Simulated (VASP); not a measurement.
# Sn2Te3Se (R-3m) in VASP: notebook

The runs below take Sn2Te3Se through single point, relaxation of cell and atoms, with PBE.

All numbers are computed with VASP 6.6.1; they aren't measurements. Logs are shortened: lines on timing, memory, paths and dates and some standing lists are left out, and cuts for length are marked.

### 1 The cell of the first run

The structure is trigonal, space group R-3m (No. 166). Conventional cell: a = 5.781 Å, b = 5.781 Å, c = 18.289 Å, α = 90.00°, β = 90.00°, γ = 120.00°. Within 3.8 Å of Sn (site symmetry 3m) lie 1 Se at 2.90 Å and 4 Te at 3.12 to 3.34 Å and 3 Sn at 3.35 Å. Within 4.1 Å of Te (site symmetry -3m) lie 2 Te at 3.12 Å and 6 Sn at 3.34 Å. Within 4.1 Å of Te (site symmetry 3m) lie 1 Sn at 3.12 Å and 4 Te at 3.12 to 3.34 Å and 3 Se at 3.34 Å. Within 3.8 Å of Se (site symmetry -3m) lie 2 Sn at 2.90 Å and 6 Te at 3.34 Å.

The cell was generated, and may not be a known phase.

### 2 Single point, PBE

Contents of INCAR:

```
ALGO = Normal
EDIFF = 1E-6
ENCUT = 520
GGA = PE
ISIF = 2
ISMEAR = 0
LASPH = True
LCHARG = True
LELF = True
LREAL = False
LVHAR = True
LWAVE = False
NBANDS = 35
NELM = 60
PREC = Accurate
SIGMA = 0.1
```

Contents of KPOINTS:

```
k-points
0
Gamma
  3 3 3
```

Contents of POSCAR:

```
Sn2Te3Se
1.0
    2.8906893463      1.6689402723      6.0963405287
   -2.8906893463      1.6689402723      6.0963405287
    0.0000000000     -3.3378805445      6.0963405287
Sn Te Se
2 3 1
Direct
    0.6583349532      0.6583349532      0.6583349532
    0.3416650468      0.3416650468      0.3416650468
    0.0000000000      0.0000000000      0.0000000000
    0.8291622757      0.8291622757      0.8291622757
    0.1708377243      0.1708377243      0.1708377243
    0.5000000000      0.5000000000      0.5000000000
```

Potentials or basis: VASP PAW PBE potentials, release 64 (Sn_d, Te, Se).

Run with:

```console
> cat potpaw_PBE.64/Sn_d/POTCAR potpaw_PBE.64/Te/POTCAR potpaw_PBE.64/Se/POTCAR > POTCAR
> mpirun -np 1 vasp_std > vasp.out
```

OUTCAR:

```text
EDIFF = 1E-6
   ENCUT = 520
   GGA = PE
   ISIF = 2
   ISMEAR = 0
   LASPH = True
   LREAL = False
   NELM = 60
   PREC = Accurate

 ion  position               nearest neighbor table
   1  0.658  0.658  0.658-   6 2.90   4 3.12   3 3.34   3 3.34   3 3.34   2 3.35   2 3.35   2 3.35

   2  0.342  0.342  0.342-   6 2.90   5 3.12   3 3.34   3 3.34   3 3.34   1 3.35   1 3.35   1 3.35

   3  0.000  0.000  0.000-   4 3.12   5 3.12   1 3.34   1 3.34   2 3.34   2 3.34   1 3.34   2 3.34

   4  0.829  0.829  0.829-   1 3.12   3 3.12   5 3.34   5 3.34   5 3.34
   5  0.171  0.171  0.171-   2 3.12   3 3.12   4 3.34   4 3.34   4 3.34
   6  0.500  0.500  0.500-   1 2.90   2 2.90

  LATTYP: Found a trigonal (rhomboedric) cell.
 ALAT       =     6.9503103795
 COS(alpha) =     0.6540411532

  Lattice vectors:

 A1 = (   2.8906893463,   1.6689402723,   6.0963405287)
 A2 = (  -2.8906893463,   1.6689402723,   6.0963405287)
 A3 = (   0.0000000000,  -3.3378805445,   6.0963405287)

Analysis of symmetry for initial positions (statically):
=====================================================================
 Subroutine PRICEL returns:
 Original cell was already a primitive cell.

 Routine SETGRP: Setting up the symmetry group for a
 trigonal (rhombohedral) supercell.

 Subroutine GETGRP returns: Found 12 space group operations
 (whereof 12 operations were pure point group operations)
 out of a pool of 12 trial point group operations.

The static configuration has the point symmetry D_3d.

Analysis of symmetry for dynamics (positions and initial velocities):
=====================================================================
 Subroutine PRICEL returns:
 Original cell was already a primitive cell.

 Routine SETGRP: Setting up the symmetry group for a
 trigonal (rhombohedral) supercell.

 Subroutine GETGRP returns: Found 12 space group operations
 (whereof 12 operations were pure point group operations)
 out of a pool of 12 trial point group operations.

The dynamic configuration has the point symmetry D_3d.

 Subroutine INISYM returns: Found 12 space group operations
 (whereof 12 operations are pure point group operations),
 and found     1 'primitive' translations

----------------------------------------------------------------------------------------

                                     Primitive cell

  volume of cell :     176.4667

  direct lattice vectors                    reciprocal lattice vectors
     2.890689346  1.668940272  6.096340529     0.172969123  0.099863770  0.054677611
    -2.890689346  1.668940272  6.096340529    -0.172969123  0.099863770  0.054677611
     0.000000000 -3.337880544  6.096340529     0.000000000 -0.199727539  0.054677611

  length of vectors
     6.950310379  6.950310379  6.950310379     0.207076631  0.207076631  0.207076631

  position of ions in fractional coordinates (direct lattice)
     0.658334953  0.658334953  0.658334953
     0.341665047  0.341665047  0.341665047
     0.000000000  0.000000000  0.000000000
     0.829162276  0.829162276  0.829162276
     0.170837724  0.170837724  0.170837724
     0.500000000  0.500000000  0.500000000

  ion indices of the primitive-cell ions
   primitive index   ion index
                 1           1
                 2           2
                 3           3
                 4           4
                 5           5
                 6           6

----------------------------------------------------------------------------------------

 KPOINTS: k-points

Automatic generation of k-mesh.
 Grid dimensions read from file:
 generate k-points for:    3    3    3

 Generating k-lattice:

  Cartesian coordinates                     Fractional coordinates (reciprocal lattice)
     0.057656374  0.033287923  0.018225870     0.333333333  0.000000000  0.000000000
    -0.057656374  0.033287923  0.018225870     0.000000000  0.333333333  0.000000000
     0.000000000 -0.066575846  0.018225870     0.000000000  0.000000000  0.333333333

  Length of vectors
     0.069025544  0.069025544  0.069025544

[... 48 lines left out ...]

 E-fermi :   6.3701     XC(G=0):  -9.7025

 val. band max:        6.3337215832   @ k =   0.3333   0.0000  -0.0000
 cond. band min:       6.5479172613   @ k =   0.3333   0.3333   0.3333
 fundamental gap:      0.2141956781
 Fermi energy:         6.3701068799

 k-point     1 :       0.0000    0.0000    0.0000
  band No.  band energies     occupation
      1     -15.1139      2.00000
      2     -15.1139      2.00000
      3     -15.1033      2.00000
      4     -15.0811      2.00000
      5     -15.0811      2.00000
      6     -15.0595      2.00000
[... 27 lines left out ...]
     34      12.2270      0.00000
     35      12.2532      0.00000

 k-point     2 :       0.3333    0.0000   -0.0000
  band No.  band energies     occupation
      1     -15.1336      2.00000
      2     -15.1311      2.00000
      3     -15.1041      2.00000
      4     -15.0768      2.00000
      5     -15.0698      2.00000
      6     -15.0552      2.00000
[... 27 lines left out ...]
     34      10.6980      0.00000
     35      11.8444      0.00000

 k-point     3 :       0.3333    0.3333   -0.0000
  band No.  band energies     occupation
      1     -15.1336      2.00000
      2     -15.1313      2.00000
      3     -15.1031      2.00000
      4     -15.0767      2.00000
      5     -15.0699      2.00000
      6     -15.0558      2.00000
[... 27 lines left out ...]
     34      10.6614      0.00000
     35      11.5148      0.00000

 k-point     4 :      -0.3333    0.3333    0.0000
  band No.  band energies     occupation
      1     -15.1520      2.00000
      2     -15.1143      2.00000
      3     -15.1136      2.00000
      4     -15.0774      2.00000
      5     -15.0620      2.00000
      6     -15.0618      2.00000
[... 27 lines left out ...]
     34      11.0285      0.00000
     35      11.7731      0.00000

 k-point     5 :       0.3333    0.3333    0.3333
  band No.  band energies     occupation
      1     -15.1139      2.00000
      2     -15.1139      2.00000
      3     -15.1015      2.00000
      4     -15.0811      2.00000
      5     -15.0811      2.00000
      6     -15.0595      2.00000
[... 27 lines left out ...]
     34      11.7533      0.00000
     35      11.7533      0.00000

 k-point     6 :      -0.3333    0.3333    0.3333
  band No.  band energies     occupation
      1     -15.1336      2.00000
      2     -15.1312      2.00000
      3     -15.1028      2.00000
      4     -15.0767      2.00000
      5     -15.0698      2.00000
      6     -15.0555      2.00000
[... 27 lines left out ...]
     34      10.6693      0.00000
     35      10.6825      0.00000

------------------------ aborting loop because EDIFF is reached ----------------------------------------

  FORCE on cell =-STRESS in cart. coord.  units (eV):
  Direction    XX          YY          ZZ          XY          YZ          ZX
  --------------------------------------------------------------------------------------
  -------------------------------------------------------------------------------------
  Total       -0.0095188     -0.0095188     -0.1578193      0.0000000     -0.0000000     -0.0000000
  in kB       -0.0864235     -0.0864235     -1.4328738      0.0000000     -0.0000000     -0.0000000
  external PRESSURE =      -0.5352403 kB  Pullay stress =       0.0000000 kB

 VOLUME and BASIS-vectors are now :
 -----------------------------------------------------------------------------
  energy-cutoff  :      520.00
  volume of cell :      176.47
      direct lattice vectors                 reciprocal lattice vectors
     2.890689346  1.668940272  6.096340529     0.172969123  0.099863770  0.054677611
    -2.890689346  1.668940272  6.096340529    -0.172969123  0.099863770  0.054677611
     0.000000000 -3.337880544  6.096340529     0.000000000 -0.199727539  0.054677611

 POSITION                                       TOTAL-FORCE (eV/Angst)
 -----------------------------------------------------------------------------------
      0.00000      0.00000     12.04030         0.000000     -0.000000     -0.003154
      0.00000      0.00000      6.24872         0.000000      0.000000      0.003154
      0.00000      0.00000      0.00000         0.000000      0.000000      0.000000
      0.00000      0.00000     15.16457         0.000000      0.000000      0.005322
      0.00000      0.00000      3.12445         0.000000     -0.000000     -0.005322
      0.00000      0.00000      9.14451         0.000000      0.000000      0.000000
 -----------------------------------------------------------------------------------
    total drift:                               -0.000000     -0.000000      0.000000

  FREE ENERGIE OF THE ION-ELECTRON SYSTEM (eV)
  ---------------------------------------------------
  free  energy   TOTEN  =       -20.4011677184 eV

  energy  without entropy=      -20.3811780464  energy(sigma->0) =      -20.39117288
```

It took 2.6 min on 1 thread of Intel Xeon 8259CL, shared host; peak memory 0.37 GiB.

What came out:

* Free energy: -20.4012 eV
* Pressure: -0.1 GPa
* Largest force: 0.005 eV/Å
* Band gap on the k mesh: zero (bands 26 and 27 overlap by 1.68 eV)

Forces in eV/Å, atoms in the order of the input:
```
Sn   0.000  0.000 -0.003
Sn   0.000  0.000  0.003
Te   0.000  0.000  0.000
Te   0.000  0.000  0.005
Te   0.000  0.000 -0.005
Se   0.000  0.000  0.000
```

Caveat: the k points lie up to 0.43 Å⁻¹ apart, too coarse for converged energies and pressures of a metal; spin-orbit coupling is left out, which moves the levels of the heavy elements.

### 3 Single point, PBE

This run uses another cell than the first one, of 36.77 Å³/atom.

Contents of INCAR:

```
SYSTEM = Sn2Te3Se
PREC = Accurate
ENCUT = 520
EDIFF = 1E-7
ISMEAR = 0
SIGMA = 0.1
LREAL = .False.
LASPH = .True.
NELM = 100
ALGO = Normal
ISIF = 2
LWAVE = .False.
LCHARG = .False.
GGA = PE
NBANDS = 35
```

Contents of KPOINTS:

```
Automatic mesh
0
Gamma
  3 3 3
  0 0 0
```

Contents of POSCAR:

```
Sn2Te3Se
1.0
    3.1397373900      1.8127282300      6.4601479300
   -3.1397373900      1.8127282300      6.4601479300
    0.0000000000     -3.6254564600      6.4601479300
Sn Te Se
2 3 1
Direct
    0.7047344300      0.7047344300      0.7047344300
    0.2952655700      0.2952655700      0.2952655700
    0.0000000000      0.0000000000      0.0000000000
    0.8197373600      0.8197373600      0.8197373600
    0.1802626400      0.1802626400      0.1802626400
    0.5000000000      0.5000000000      0.5000000000
```

Potentials or basis: VASP PAW PBE potentials, release 64 (Sn_d, Te, Se).

Run with:

```console
> cat potpaw_PBE.64/Sn_d/POTCAR potpaw_PBE.64/Te/POTCAR potpaw_PBE.64/Se/POTCAR > POTCAR
> mpirun -np 1 vasp_std > vasp.out
```

Run time: 3.3 min. Hardware: 1 thread of Intel Xeon 8259CL, shared host; peak memory 0.4 GiB.

Results (log left out):

```yaml
Free_energy: -13.7783 eV
Pressure: 7.8 GPa
Largest_force: 10.434 eV/Å
Band_gap_on_the_k_mesh: zero (bands 26 and 27 overlap by 0.53 eV)
```

Forces on the atoms (eV/Å):
```
Sn    0.000   0.000 -10.434
Sn    0.000   0.000  10.434
Te    0.000   0.000   0.000
Te    0.000   0.000  10.398
Te    0.000   0.000 -10.398
Se    0.000   0.000   0.000
```

Stress tensor (GPa, compression positive):
```
-3.49  0.00  0.00
 0.00 -3.49  0.00
 0.00  0.00 30.30
```

Levels at points of the mesh, in eV from the Fermi level:
```
           k point  band 22  band 23  band 24  band 25  band 26  band 27  band 28  band 29  band 30  band 31
(0.00, 0.00, 0.00)    -1.81    -1.81    -1.53    -0.32     0.51     0.51     0.80     0.80     0.84     4.25
```

Caveat: the k points lie up to 0.40 Å⁻¹ apart, too coarse for converged energies and pressures of a metal; semilocal functionals underestimate gaps, and a narrow one can read as zero; spin-orbit coupling is left out, which moves the levels of the heavy elements; forces of over 1 eV/Å act on the atoms, so gaps and moduli don't describe the material at rest.

### 4 Single point, PBE

This run uses another cell than the first one, of 29.26 Å³/atom.

Contents of INCAR:

```
SYSTEM = Sn2Te3Se
ALGO = Normal
EDIFF = 1E-7
ENCUT = 520
GGA = PE
ISIF = 2
ISMEAR = 0
LASPH = .TRUE.
LCHARG = .FALSE.
LREAL = .FALSE.
LWAVE = .FALSE.
NBANDS = 35
NELM = 80
PREC = Accurate
SIGMA = 0.1
```

Contents of KPOINTS:

```
k-points
0
G
  6 6 6
  0 0 0
```

Contents of POSCAR:

```
Sn2Te3Se
1.0
    2.8755567280      1.6602034510      6.1299385418
   -2.8755567280      1.6602034510      6.1299385418
    0.0000000000     -3.3204069020      6.1299385418
Sn Te Se
2 3 1
Direct
    0.6571049517      0.6571049517      0.6571049517
    0.3428950483      0.3428950483      0.3428950483
    0.0000000000      0.0000000000      0.0000000000
    0.8306644042      0.8306644042      0.8306644042
    0.1693355958      0.1693355958      0.1693355958
    0.5000000000      0.5000000000      0.5000000000
```

Run with:

```console
> cat potpaw_PBE.64/Sn_d/POTCAR potpaw_PBE.64/Te/POTCAR potpaw_PBE.64/Se/POTCAR > POTCAR
> mpirun -np 1 vasp_std > vasp.out
```

Run time: 11 min. Hardware: 1 thread of Intel Xeon 8259CL, shared host; peak memory 0.47 GiB.

The run converged. Its results:

| Quantity | Value |
| --- | --- |
| Free energy | -20.0824 eV |
| Pressure | -0.1 GPa |
| Largest force | 0.006 eV/Å |
| Band gap on the k mesh | zero (bands 26 and 27 overlap by 1.71 eV) |

Forces in eV/Å, atoms in the order of the input:
```
Sn   0.000  0.000  0.006
Sn   0.000  0.000 -0.006
Te   0.000  0.000  0.000
Te   0.000  0.000 -0.005
Te   0.000  0.000  0.005
Se   0.000  0.000  0.000
```

Stress tensor (GPa, compression positive):
```
-0.08  0.00  0.00
 0.00 -0.08  0.00
 0.00  0.00  0.00
```

Levels at points of the mesh, in eV from the Fermi level:
```
           k point  band 24  band 25  band 26  band 27  band 28  band 29
(0.00, 0.00, 0.00)    -1.62    -1.62    -1.40    -0.90     1.78     2.28
(0.50, 0.00, 0.00)    -0.45    -0.37     0.13     0.44     0.65     1.16
(0.50, 0.50, 0.00)    -0.69    -0.32     0.40     0.44     0.46     0.82
(0.50, 0.50, 0.50)    -2.53    -2.37    -1.45    -1.19    -1.19     2.40
```

Caveat: spin-orbit coupling is left out, which moves the levels of the heavy elements.

### 5 Relaxation of cell and atoms, PBE

Contents of INCAR:

```
ALGO = Normal
EDIFF = 1E-6
EDIFFG = -0.04
ENCUT = 600
GGA = PE
IBRION = 2
ISIF = 3
ISMEAR = 0
LASPH = True
LCHARG = False
LREAL = False
LWAVE = False
NELM = 100
NSW = 90
PREC = Accurate
SIGMA = 0.1
```

Contents of KPOINTS:

```
k-points
0
Gamma
  6 6 6
```

Contents of POSCAR:

```
Sn2Te3Se
1.0
    2.8906893463      1.6689402723      6.0963405287
   -2.8906893463      1.6689402723      6.0963405287
    0.0000000000     -3.3378805445      6.0963405287
Sn Te Se
2 3 1
Direct
    0.6583349532      0.6583349532      0.6583349532
    0.3416650468      0.3416650468      0.3416650468
    0.0000000000      0.0000000000      0.0000000000
    0.8291622757      0.8291622757      0.8291622757
    0.1708377243      0.1708377243      0.1708377243
    0.5000000000      0.5000000000      0.5000000000
```

Run with:

```console
> cat potpaw_PBE.64/Sn_d/POTCAR potpaw_PBE.64/Te/POTCAR potpaw_PBE.64/Se/POTCAR > POTCAR
> mpirun -np 1 vasp_std > vasp.out
```

Wall time 33 min (1 thread of Intel Xeon 8259CL, shared host); peak memory 0.54 GiB.

Results (log left out):

* Free energy: -20.0818 eV
* Relaxed volume: 29.22 Å³/atom
* Relaxed cell: a = 6.984 Å, b = 6.984 Å, c = 6.984 Å, α = 48.51°, β = 48.51°, γ = 48.51°
* Space group after relaxing (to 0.1 Å): R-3m (No. 166)
* Energy gained by relaxing: 1.9 meV/atom
* Ionic steps: 5
* Pressure after relaxing: 0.0 GPa
* Largest force after relaxing: 0.035 eV/Å
* Band gap on the k mesh: zero (bands 26 and 27 overlap by 1.75 eV)

Forces on the atoms (eV/Å):
```
Sn   0.000  0.000 -0.031
Sn   0.000  0.000  0.031
Te   0.000  0.000  0.000
Te   0.000  0.000  0.035
Te   0.000  0.000 -0.035
Se   0.000  0.000  0.000
```

Stress tensor (GPa, compression positive):
```
 0.01  0.00  0.00
 0.00  0.01  0.00
 0.00  0.00 -0.15
```

Step by step:
| step | energy change (eV) | largest force (eV/Å) | pressure (GPa) | volume (Å³) |
| --- | --- | --- | --- | --- |
| 1 | 0.0000 | 0.1691 | -0.26 | 176.47 |
| 2 | -0.0094 | 0.0917 | -0.01 | 175.23 |
| 3 | -0.0107 | 0.0515 | 0.14 | 174.60 |
| 4 | -0.0107 | 0.0488 | 0.17 | 174.56 |
| 5 | -0.0114 | 0.0346 | -0.04 | 175.30 |

Final structure:
```
CELL_PARAMETERS angstrom
2.86888 1.65635 6.14831
-2.86888 1.65635 6.14831
0.00000 -3.31269 6.14831
ATOMIC_POSITIONS crystal
Sn 0.65775 0.65775 0.65775
Sn 0.34225 0.34225 0.34225
Te 0.00000 0.00000 0.00000
Te 0.83003 0.83003 0.83003
Te 0.16997 0.16997 0.16997
Se 0.50000 0.50000 0.50000
```

Levels at points of the mesh, in eV from the Fermi level:
| k point | band 23 | band 24 | band 25 | band 26 | band 27 | band 28 | band 29 | band 30 |
| --- | --- | --- | --- | --- | --- | --- | --- | --- |
| (0.00, 0.00, 0.00) | -2.95 | -1.63 | -1.63 | -1.38 | -0.91 | 1.72 | 2.31 | 2.31 |
| (0.50, 0.00, 0.00) | -0.50 | -0.46 | -0.36 | 0.14 | 0.45 | 0.60 | 1.17 | 1.94 |
| (0.50, 0.50, 0.00) | -2.17 | -0.68 | -0.30 | 0.41 | 0.44 | 0.49 | 0.74 | 1.59 |
| (0.50, 0.50, 0.50) | -2.59 | -2.52 | -2.39 | -1.52 | -1.22 | -1.22 | 2.44 | 2.44 |

Caveat: spin-orbit coupling is left out, which moves the levels of the heavy elements.

### 6 Overview

```tsv
task	cell	k mesh	cutoff (eV)	gap on the mesh (eV)	pressure (GPa)	largest force (eV/Å)
single point	a = 6.950 Å, angles 49.2°, 6 atoms, atomic positions A	3 × 3 × 3	520	none	-0.1	0.01
single point	a = 7.408 Å, angles 50.2°, 6 atoms, atomic positions B	3 × 3 × 3	520	none	7.8	10.43
single point	a = 6.971 Å, angles 48.7°, 6 atoms, atomic positions C	6 × 6 × 6	520	none	-0.1	0.01
relaxation of cell and atoms	relaxed from a = 6.950 Å, angles 49.2°, 6 atoms, atomic positions A	6 × 6 × 6	600	none	0.0	0.03
```

Alike in all rows: level PBE; potentials or basis VASP PAW PBE potentials, release 64 (Sn_d, Te, Se); no spin polarisation; smearing gaussian 0.1 eV.

Caveats: some runs use coarse meshes; spin-orbit coupling is left out, which moves the levels of the heavy elements; semilocal functionals underestimate gaps, and a narrow one can read as zero (at least some runs); forces of over 1 eV/Å act on the atoms, so gaps and moduli don't describe the material at rest (at least some runs).

Absolute energies hang on the potentials; compare differences alone.

The gap in the log of VASP goes by the Fermi energy; the results here count the filled bands.